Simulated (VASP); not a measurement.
## SnSe: single point with r2SCAN

SnSe:

```xyz
2
Lattice="0.0000 3.5406 3.3640 3.5406 0.0000 3.3640 3.5406 3.5406 0.0000" Properties=species:S:1:pos:R:3 pbc="T T T"
Sn    0.0000    0.0000    0.0000
Se    1.7703    1.7703    1.6820
```

This cell differs from its parent crystal: biaxial xy strain +5.2%.

```
Program             : VASP 6.6.1
Task                : single point
Functional          : r2SCAN
Potentials or basis : VASP PAW PBE potentials, release 64 (Sn_d, Se)
Cutoff              : 520 eV
k mesh              : 6 × 6 × 6
Occupations         : gaussian, width 0.01 eV
Spin                : no spin polarisation
```

```yaml
Pressure: -2.9 GPa
Band_gap_on_the_k_mesh: 0.35 eV (least direct gap 0.88 eV)
```

Stress tensor (GPa, compression positive):
```
-2.99  0.00  0.00
 0.00 -2.99  0.00
 0.00  0.00 -2.71
```

Levels at points of the mesh, in eV from the valence-band top:
| k point | band 8 | band 9 | band 10 | band 11 | band 12 | band 13 |
| --- | --- | --- | --- | --- | --- | --- |
| (0.00, 0.00, 0.00) | -2.10 | -2.10 | -1.93 | 1.67 | 1.83 | 1.83 |
| (0.50, 0.00, 0.00) | -2.60 | -2.41 | -1.96 | 2.48 | 2.52 | 3.34 |
| (0.50, 0.50, 0.00) | -3.23 | -3.23 | -0.64 | 0.35 | 4.37 | 4.37 |
| (0.50, 0.00, 0.50) | -3.08 | -3.06 | -0.42 | 0.46 | 4.19 | 4.37 |

Wall time 2.1 min on 1 thread of Intel(R) Xeon(R) Platinum 8488C (Sapphire Rapids), with other jobs on the host, peak memory 0.25 GiB.

Caveat: the cell differs from its parent crystal (biaxial xy strain +5.2%); the structure was generated, so it needn't be the stable form of SnSe; semilocal functionals underestimate gaps, and a narrow one can read as zero; the PAW data sets were made with another functional, which shifts forces and pressure a little; spin-orbit coupling is left out, which moves the levels of the heavy elements. A k mesh can miss the band edges.
